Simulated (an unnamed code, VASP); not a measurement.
Two plane-wave programs on InSb

```
CELL_PARAMETERS angstrom
0.00000 3.31661 3.31661
3.31661 0.00000 3.31661
3.31661 3.31661 0.00000
ATOMIC_POSITIONS crystal
In 0.00000 0.00000 0.00000
Sb 0.75000 0.75000 0.75000
```

Alike in both runs: task relaxation of cell and atoms; functional LDA; k mesh 12 × 12 × 12; occupations gaussian, width 0.1 eV; no spin polarisation.

|  | VASP | unnamed code |
| --- | --- | --- |
| version | VASP 6.6.1 | unnamed code |
| potentials or method | VASP PAW LDA potentials, release 64 (In_d, Sb), cutoff 500 eV | scalar-relativistic, plane waves, PAW |
| valence electrons in the cell | 18 | 28 |

```tsv
	VASP	unnamed code	unnamed code less VASP
gap on the k mesh at the Fermi level, each at its own relaxed structure (eV)	none	none	-
relaxed volume (Å³/atom)	33.60	33.54	-0.061
relaxed cell length with the largest relative difference (Å)	4.564	4.561	-0.0028
```

LDA's correlation is that of Perdew and Zunger in VASP and of Perdew and Wang (1992) in the unnamed code. A gap of «none» marks a metal or a gap that the smearing closes. VASP's potentials hold 18 valence electrons a cell and the unnamed code's 28, so a difference there can come from the potentials and not from the codes.

Neither program's run includes spin-orbit coupling.

Cost of the runs:

|  | VASP | unnamed code |
| --- | --- | --- |
| wall time | not given | 22 s |
| run on | 1 core | 4 threads |
| processor | Intel Xeon 6975P-C (Granite Rapids) | Arm Neoverse V1 |
| launch command | `mpirun -np 1 vasp_std > vasp.out` | `dft run input.yaml --threads 4 --pin off --max-ram 10240MiB --backend cpu --events-out ev --progress --plain --runs-dir out` |

Each run was timed once on a shared host, so it is rough. The unnamed code's time covers its whole relaxation, of 7 steps. The unnamed code was a development build.
